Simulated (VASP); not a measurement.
Write the native input for VASP 6.6.1 that does the following.

```
Task                   : relaxation of cell and atoms
Functional             : PBE
Potentials or basis    : VASP PAW PBE potentials, release 64 (Ti_sv, Pd, Se)
Cutoff                 : 500 eV
k mesh                 : 4 × 4 × 6
Occupations            : gaussian, width 0.1 eV
Spin                   : collinear spin
Starting moments       : [1.0, 0.0, 0.0, 0.0] μB
Dipole correction      : no
Further INCAR settings : ALGO = Normal; EDIFF = 1e-07; IBRION = 2; EDIFFG = -0.04; NSW = 90; ISIF = 3
```

The structure of TiPdSe2 lies in POSCAR:

```
TiPdSe2
1.0
    4.7527741600      0.0000000000      0.0000000000
    0.0000000000      4.7527741600      0.0000000000
    0.0000000000      0.0000000000      3.3608875500
Ti Pd Se
1 1 2
Direct
    0.5000000000      0.5000000000      0.0000000000
    0.0000000000      0.0000000000      0.0000000000
    0.0000000000      0.5000000000      0.5000000000
    0.5000000000      0.0000000000      0.5000000000
```

The cell was generated, and may not be a known phase.

These files were run (other wordings do the same):

INCAR

```
ALGO = Normal
EDIFF = 1E-7
EDIFFG = -0.04
ENCUT = 500
GGA = PE
GGA_COMPAT = F
IBRION = 2
ISIF = 3
ISMEAR = 0
ISPIN = 2
LASPH = T
LCHARG = F
LMAXMIX = 4
LORBIT = 11
LREAL = F
LWAVE = F
MAGMOM = 1 0 0 0
NELM = 200
NELMIN = 4
NSW = 90
PREC = Accurate
SIGMA = 0.1
```

KPOINTS

```
k-points
0
Gamma
  4 4 6
```

Potentials or basis: VASP PAW PBE potentials, release 64 (Ti_sv, Pd, Se).

Run with:

```bash
$ cat potpaw_PBE.64/Ti_sv/POTCAR potpaw_PBE.64/Pd/POTCAR potpaw_PBE.64/Se/POTCAR > POTCAR
$ mpirun -np 1 vasp_std > vasp.out
```

Results of the run:

The relaxed volume is 16.82 Å³/atom, the relaxed cell is a = 4.486 Å, b = 4.486 Å, c = 3.343 Å, α = 90.00°, β = 90.00°, γ = 90.00° and the space group after relaxing (to 0.1 Å) is P4/mmm (No. 123). The energy gained by relaxing is 86.7 meV/atom. The ionic steps are 5. The pressure after relaxing is 0.0 GPa and the band gap on the k mesh is zero (filled and empty bands overlap). The net moment is 0.00 μB per cell. The valence electrons inside the program's atomic spheres are Ti 10.10; Pd 9.36; Se 3.81.

It took 9.5 min on 1 thread of Oxide Virtual Turin-like Processor, with other jobs on the host, peak memory 0.23 GiB.
